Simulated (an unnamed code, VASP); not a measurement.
One calculation of Pb, two programs

```
CELL_PARAMETERS angstrom
0.00000 2.43755 2.43755
2.43755 0.00000 2.43755
2.43755 2.43755 0.00000
ATOMIC_POSITIONS crystal
Pb 0.00000 0.00000 0.00000
```

Alike in both runs: task single point; functional LDA; k mesh 2 × 2 × 2; occupations fermi-dirac, width 0.1 eV; no spin polarisation.

|  | VASP | unnamed code |
| --- | --- | --- |
| version | VASP 6.6.1 | unnamed code |
| potentials or method | VASP PAW LDA potentials, release 64 (Pb_d), cutoff 520 eV | plane waves (420 eV) with PAW, scalar-relativistic |
| valence electrons in the cell | 14 | 14 |

|  | VASP | unnamed code | unnamed code less VASP |
| --- | --- | --- | --- |
| pressure (GPa) | -9.2 | -9.3 | -0.11 |

LDA's correlation is that of Perdew and Zunger in VASP and of Perdew and Wang (1992) in the unnamed code.

The k mesh is coarse, so the values compare programs but aren't converged. Spin-orbit coupling is off throughout.

Time and hardware:

- unnamed code: 0.5 s of wall time on 2 threads of an Arm Neoverse N1, started by `dft run input.yaml --threads 2 --pin off --max-ram 5120MiB --backend cpu --events-out ev --progress --plain --runs-dir out`.

Each time is that of a single run on a host shared with other jobs, which can slow it. A run may also have computed things that aren't shown. The unnamed code was a development build. These times show the scale of the cost.
